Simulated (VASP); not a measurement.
# Hg2F in VASP: a series of runs

Hg2F is run at these levels: PBEsol; tasks: single point.

All numbers are computed with VASP 6.6.1; they aren't measurements. Logs are shortened: lines on timing, memory, paths and dates and some standing lists are left out, and cuts for length are marked.

## Step 1: The cell of the first run

The cell holds a slab with vacuum, 3 atoms: a = 3.274 Å, b = 3.274 Å, c = 21.682 Å, α = 90.00°, β = 90.00°, γ = 110.05°.

## Step 2: Single point, PBEsol

The input, INCAR:

```
ALGO = Normal
DIPOL = 0.5 0.5 0.509
EDIFF = 1E-6
ENCUT = 520
GGA = PS
GGA_COMPAT = False
IDIPOL = 3
ISIF = 2
ISMEAR = -1
LASPH = True
LCHARG = False
LDIPOL = True
LREAL = False
LWAVE = False
NBANDS = 22
NELM = 120
NELMDL = -8
PREC = Accurate
SIGMA = 0.1
```

The input, KPOINTS:

```
k-points
0
Gamma
  6 6 1
```

The input, POSCAR:

```
Hg2F
1.0
    3.2739228429      0.0000000000      0.0000000000
   -1.1222911872      3.0755541407      0.0000000000
    0.0000000000      0.0000000000     21.6820170886
Hg F
2 1
Direct
    0.7447141610      0.2552858390      0.4035602391
    0.2341424830      0.7658575170      0.5272580056
    0.2341424830      0.7658575170      0.5964397609
```

Potentials or basis: VASP PAW PBE potentials, release 64 (Hg, F).

On the command line:

```sh
$ cat potpaw_PBE.64/Hg/POTCAR potpaw_PBE.64/F/POTCAR > POTCAR
$ mpirun -np 1 vasp_std > vasp.out
```

OUTCAR:

```text
EDIFF = 1E-6
   ENCUT = 520
   GGA = PS
   ISIF = 2
   ISMEAR = -1
   LASPH = True
   LREAL = False
   NELM = 120
   NELMDL = -8
   PREC = Accurate

 ion  position               nearest neighbor table
   1  0.745  0.255  0.404-   2 3.27   2 3.27   2 3.75   2 3.83
   2  0.234  0.766  0.527-   3 1.50   1 3.27   1 3.27   1 3.75   1 3.83
   3  0.234  0.766  0.596-   2 1.50

  LATTYP: Found a base centered orthorhombic cell.
 ALAT       =     3.7534719999
 B/A-ratio  =     1.4294055084
 C/A-ratio  =     5.7765229337

  Lattice vectors:

 A1 = (   3.2739228429,   0.0000000000,   0.0000000000)
 A2 = (  -1.1222911872,   3.0755541407,   0.0000000000)
 A3 = (   0.0000000000,   0.0000000000,  21.6820170886)

Analysis of symmetry for initial positions (statically):
=====================================================================
 Subroutine PRICEL returns:
 Original cell was already a primitive cell.

 Routine SETGRP: Setting up the symmetry group for a
 base centered orthorhombic supercell.

 Subroutine GETGRP returns: Found  2 space group operations
 (whereof  2 operations were pure point group operations)
 out of a pool of  8 trial point group operations.

The static configuration has the point symmetry C_1h.

Analysis of symmetry for dynamics (positions and initial velocities):
=====================================================================
 Subroutine PRICEL returns:
 Original cell was already a primitive cell.

 Routine SETGRP: Setting up the symmetry group for a
 base centered orthorhombic supercell.

 Subroutine GETGRP returns: Found  2 space group operations
 (whereof  2 operations were pure point group operations)
 out of a pool of  8 trial point group operations.

The dynamic configuration has the point symmetry C_1h.

 Subroutine INISYM returns: Found  2 space group operations
 (whereof  2 operations are pure point group operations),
 and found     1 'primitive' translations

----------------------------------------------------------------------------------------

                                     Primitive cell

  volume of cell :     218.3190

  direct lattice vectors                    reciprocal lattice vectors
     3.273922843  0.000000000  0.000000000     0.305443973  0.111458639  0.000000000
    -1.122291187  3.075554141  0.000000000     0.000000000  0.325144658  0.000000000
     0.000000000  0.000000000 21.682017089     0.000000000  0.000000000  0.046121170

  length of vectors
     3.273922843  3.273922843 21.682017089     0.325144658  0.325144658  0.046121170

  position of ions in fractional coordinates (direct lattice)
[... 75 lines left out ...]
   ISIF   =      2    stress and relaxation
   ISYM   =      2    0-nonsym 1-usesym 2-fastsym
   POTIM  = 0.5000    time-step for ionic-motion
   TEBEG  =    0.0;   TEEND  =   0.0 temperature during run
   PSTRESS=    0.0 pullay stress
   NELECT =      31.0000    total number of electrons
   NUPDOWN=      -1.0000    fix difference up-down
   EMIN   =  10.00;   EMAX   =-10.00  energy-range for DOS
   EFERMI =   0.00;   METHOD = LEGACY
   ISMEAR =    -1;   SIGMA  =   0.10  broadening in eV -4-tet -1-fermi 0-gaus
   EFERMI_NEDOS =   21; number of points for ismear=-14 and -15
   IALGO  =     38    algorithm
   IMIX   =      4    mixing-type and parameters
     AMIX     =   0.40;   BMIX     =  1.00
     AMIX_MAG =   1.60;   BMIX_MAG =  1.00
  volume/ion in A,a.u.               =      72.77       491.10
  Fermi-wavevector in a.u.,A,eV,Ry     =   0.854079  1.613976  9.924791  0.729452
  Thomas-Fermi vector in A             =   1.970621
   LORBIT       =      0    0 simple, 1 ext, 2 COOP (PROOUT), +10 PAW based schemes
   GGA     = PS    functional components
   LHFCALC =     F    Hartree Fock is set to
   AEXX    =    0.0000 exact exchange contribution
   IVDW    =     0    specifies the selected vdW correction
   LEPSILON=     F    determine dielectric tensor
   LRPA    =     F    only Hartree local field effects (RPA)
 non-spin polarized calculation
  energy-cutoff  :      520.00
  volume of cell :      218.32
 maximum number of plane-waves:      5919
   NGX = 13   NGY = 13   NGZ = 81

 dipolmoment           0.000000      0.000000     -0.038475 electrons x Angstroem

 number of electron      31.0000006 magnetization

 dipolmoment           0.000000      0.000000      0.029249 electrons x Angstroem

 Free energy of the ion-electron system (eV)
  ---------------------------------------------------
  ext. energy  EPLUGINS =         0.00000000
  ---------------------------------------------------
  free energy    TOTEN  =         3.00574990 eV

  energy without entropy =        3.06623173  energy(sigma->0) =        3.03599081

 E-fermi :  -3.0851     XC(G=0):  -3.4944

 val. band max:       -3.0918491106   @ k =  -0.3333   0.1667   0.0000
 cond. band min:      -3.0830942260   @ k =   0.3333   0.0000   0.0000
 fundamental gap:      0.0087548847
 Fermi energy:        -3.0851390494

 k-point     1 :       0.0000    0.0000    0.0000
  band No.  band energies     occupation
      1     -30.6632      2.00000
      2     -14.3433      2.00000
      3     -13.5566      2.00000
      4     -13.4596      2.00000
      5     -11.3912      2.00000
      6     -11.0595      2.00000
[... 314 lines left out ...]
     21       4.2623      0.00000
     22       4.9715      0.00000

------------------------ aborting loop because EDIFF is reached ----------------------------------------

 vacuum level on the upper side and lower side of the slab       (xc-potential included)         0.249        -0.264

  FORCE on cell =-STRESS in cart. coord.  units (eV):
  Direction    XX          YY          ZZ          XY          YZ          ZX
  --------------------------------------------------------------------------------------
  -------------------------------------------------------------------------------------
  Total       -1.0159992     -1.0506839     59.3933778     -0.0475253      0.0020254     -0.0028952
  in kB       -7.4561128     -7.7106528    435.8701300     -0.3487738      0.0148641     -0.0212471
  external PRESSURE =     140.2344548 kB  Pullay stress =       0.0000000 kB

 VOLUME and BASIS-vectors are now :
 -----------------------------------------------------------------------------
  energy-cutoff  :      520.00
  volume of cell :      218.32
      direct lattice vectors                 reciprocal lattice vectors
     3.273922843  0.000000000  0.000000000     0.305443973  0.111458639  0.000000000
    -1.122291187  3.075554141  0.000000000     0.000000000  0.325144658  0.000000000
     0.000000000  0.000000000 21.682017089     0.000000000  0.000000000  0.046121170

 POSITION                                       TOTAL-FORCE (eV/Angst)
 -----------------------------------------------------------------------------------
      2.15163      0.78515      8.75000        -0.000980      0.000686      0.419917
     -0.09295      2.35544     11.43202         0.005664     -0.003962    -40.829215
     -0.09295      2.35544     12.93202        -0.004683      0.003276     40.409297
 -----------------------------------------------------------------------------------
    total drift:                               -0.001033      0.000722      0.001930

  FREE ENERGIE OF THE ION-ELECTRON SYSTEM (eV)
  ---------------------------------------------------
  free  energy   TOTEN  =         3.0057498978 eV

  energy  without entropy=        3.0662317256  energy(sigma->0) =        3.03599081

 vacuum level on the upper side and lower side of the slab         2.303         1.774
```

stdout:

```text
POSCAR found type information on POSCAR HgF
 POSCAR found :  2 types and       3 ions
 scaLAPACK will be used
 -----------------------------------------------------------------------------
|                                                                             |
|                                                                             |
|     You enforced a specific xc type in the INCAR file but a different       |
|     I HOPE YOU KNOW WHAT YOU ARE DOING!                                     |
|                                                                             |
 -----------------------------------------------------------------------------

 LDA part: xc-table for (Slater+PW92), standard interpolation
 POSCAR, INCAR and KPOINTS ok, starting setup
 FFT: planning ... GRIDC
 FFT: planning ... GRID_SOFT
 FFT: planning ... GRID
 WAVECAR not read
 entering main loop
```

Run time: 49 s. Hardware: 1 thread of Intel Xeon 8481C, shared host; peak memory 0.32 GiB.

Results:

| Item | Value |
| --- | --- |
| Free energy | 3.0057 eV |
| Largest force | 40.829 eV/Å |
| Band gap on the k mesh | zero (an odd number of electrons rules out a gap without spin polarisation) |

Forces on the atoms (eV/Å):
```
Hg   -0.001   0.001   0.420
Hg    0.006  -0.004 -40.829
F    -0.005   0.003  40.409
```

Levels at points of the mesh, in eV from the Fermi level:
```csv
k point,band 13,band 14,band 15,band 16,band 17,band 18,band 19,band 20
"(0.00, 0.00, 0.00)",-5.24,-3.91,-3.85,-1.08,3.09,4.46,5.11,5.93
"(0.50, 0.00, 0.00)",-4.34,-3.92,-1.74,-1.10,0.70,2.66,5.33,7.71
"(0.50, 0.50, 0.00)",-4.13,-3.48,-0.83,0.31,2.14,2.33,5.00,6.92
```

Caveat: the PAW data sets were made with another functional, which shifts forces and pressure a little; spin-orbit coupling is left out, which moves the levels of the heavy elements.

## Step 3: Single point, PBEsol

The input, INCAR:

```
ALGO     = Normal         # electronic algorithm
DIPOL    = 0.5 0.5 0.507
EDIFF    = 1E-6           # SCF threshold, eV
ENCUT    = 520            # plane-wave cutoff, eV
GGA      = PS             # functional
GGA_COMPAT= False        
IDIPOL   = 3            
ISIF     = 2              # what is computed and relaxed
ISMEAR   = -1             # smearing method
LASPH    = True           # aspherical terms in the spheres
LCHARG   = True           # write CHGCAR
LDIPOL   = True         
LELF     = True           # ELF
LREAL    = False          # projectors in reciprocal space
LVACPOTAV= True         
LVHAR    = True         
LWAVE    = False          # write WAVECAR
NBANDS   = 22             # bands
NELM     = 120            # most SCF steps
NELMDL   = -8           
PREC     = Accurate       # precision mode
SIGMA    = 0.1            # smearing width, eV
```

KPOINTS is that of step 2.

The input, POSCAR:

```
Hg2F
1.0
    3.2739228429      0.0000000000      0.0000000000
   -1.1222911872      3.0755541407      0.0000000000
    0.0000000000      0.0000000000     21.6820170886
Hg F
2 1
Direct
    0.7447141610      0.2552858390      0.3966420636
    0.2341424830      0.7658575170      0.5203398301
    0.2341424830      0.7658575170      0.6033579364
```

Potentials or basis: VASP PAW PBE potentials, release 64 (Hg, F).

On the command line:

```sh
$ cat potpaw_PBE.64/Hg/POTCAR potpaw_PBE.64/F/POTCAR > POTCAR
$ mpirun -np 1 vasp_std > vasp.out
```

Wall time 2.3 min (1 thread of Intel Xeon 8481C, shared host); peak memory 0.31 GiB.

It converged, with:

* Free energy: -2.9492 eV
* Largest force: 7.103 eV/Å
* Band gap on the k mesh: zero (an odd number of electrons rules out a gap without spin polarisation)

Forces in eV/Å, atoms in the order of the input:
```
Hg  -0.001  0.001  0.358
Hg   0.003 -0.002 -7.103
F   -0.002  0.001  6.746
```

Levels at points of the mesh, in eV from the Fermi level:
| k point | band 12 | band 13 | band 14 | band 15 | band 16 | band 17 | band 18 | band 19 | band 20 | band 21 |
| --- | --- | --- | --- | --- | --- | --- | --- | --- | --- | --- |
| (0.00, 0.00, 0.00) | -5.58 | -4.63 | -2.11 | -2.02 | -1.04 | 2.99 | 4.94 | 6.15 | 7.44 | 8.41 |
| (0.50, 0.00, 0.00) | -3.12 | -3.08 | -2.11 | -1.46 | -0.91 | 1.41 | 2.44 | 5.85 | 7.83 | 8.92 |
| (0.50, 0.50, 0.00) | -2.87 | -2.47 | -2.38 | -0.58 | 0.70 | 2.18 | 2.93 | 5.44 | 6.98 | 7.91 |

Caveat: the PAW data sets were made with another functional, which shifts forces and pressure a little; spin-orbit coupling is left out, which moves the levels of the heavy elements.

## Step 4: Single point, PBEsol

The input, INCAR:

```
ALGO = Normal
DIPOL = 0.5 0.5 0.514
EDIFF = 1E-6
ENCUT = 520
GGA = PS
GGA_COMPAT = F
IDIPOL = 3
ISIF = 2
ISMEAR = -1
LASPH = T
LCHARG = T
LDIPOL = T
LELF = T
LREAL = F
LVACPOTAV = T
LVHAR = T
LWAVE = F
NBANDS = 22
NELM = 120
NELMDL = -8
PREC = Accurate
SIGMA = 0.1
```

KPOINTS is that of step 3.

The input, POSCAR:

```
Hg2F
1.0
    3.2739228429      0.0000000000      0.0000000000
   -1.1222911872      3.0755541407      0.0000000000
    0.0000000000      0.0000000000     21.6820170886
Hg F
2 1
Direct
    0.7447141610      0.2552858390      0.4173965901
    0.2341424830      0.7658575170      0.5410943567
    0.2341424830      0.7658575170      0.5826034099
```

On the command line:

```sh
$ cat potpaw_PBE.64/Hg/POTCAR potpaw_PBE.64/F/POTCAR > POTCAR
$ mpirun -np 1 vasp_std > vasp.out
```

Wall time 68 s (1 thread of Intel Xeon (Emerald Rapids), shared host); peak memory 0.32 GiB.

The run converged. Its results:

```
Free energy            : 149.0550 eV
Largest force          : 712.795 eV/Å
Band gap on the k mesh : zero (an odd number of electrons rules out a gap without spin polarisation)
```

Forces in eV/Å, atoms in the order of the input:
```
Hg    -0.002    0.001    0.313
Hg     0.010   -0.007 -712.795
F     -0.009    0.006  712.481
```

Levels at points of the mesh, in eV from the Fermi level:
```tsv
k point	band 12	band 13	band 14	band 15	band 16	band 17	band 18	band 19
(0.00, 0.00, 0.00)	-6.18	-6.13	-4.38	-4.28	-1.48	-0.03	1.82	3.10
(0.50, 0.00, 0.00)	-6.07	-5.78	-4.44	-1.94	-1.31	-0.28	2.35	3.25
(0.50, 0.50, 0.00)	-6.07	-5.67	-4.93	-1.17	0.25	0.79	2.65	3.87
```

Caveat: atoms lie so close that the PAW spheres overlap strongly, which falsifies energies and pressures; the PAW data sets were made with another functional, which shifts forces and pressure a little; spin-orbit coupling is left out, which moves the levels of the heavy elements.

## Step 5: Summary

```tsv
cell	gap on the mesh (eV)	largest force (eV/Å)
as given, atomic positions A	none	40.83
as given, atomic positions B	none	7.10
as given, atomic positions C	none	712.79
```

Alike in all rows: task single point; level PBEsol; potentials or basis VASP PAW PBE potentials, release 64 (Hg, F); no spin polarisation; k mesh 6 × 6 × 1; cutoff (eV) 520; smearing fermi-dirac 0.1 eV.

Caveats: the PAW data sets were made with another functional, which shifts forces and pressure a little; spin-orbit coupling is left out, which moves the levels of the heavy elements; atoms lie so close that the PAW spheres overlap strongly, which falsifies energies and pressures (at least some runs).

Total energies depend on the potentials used, so only differences within one code and one set of settings carry meaning.

The gap in the log of VASP goes by the Fermi energy; the results here count the filled bands.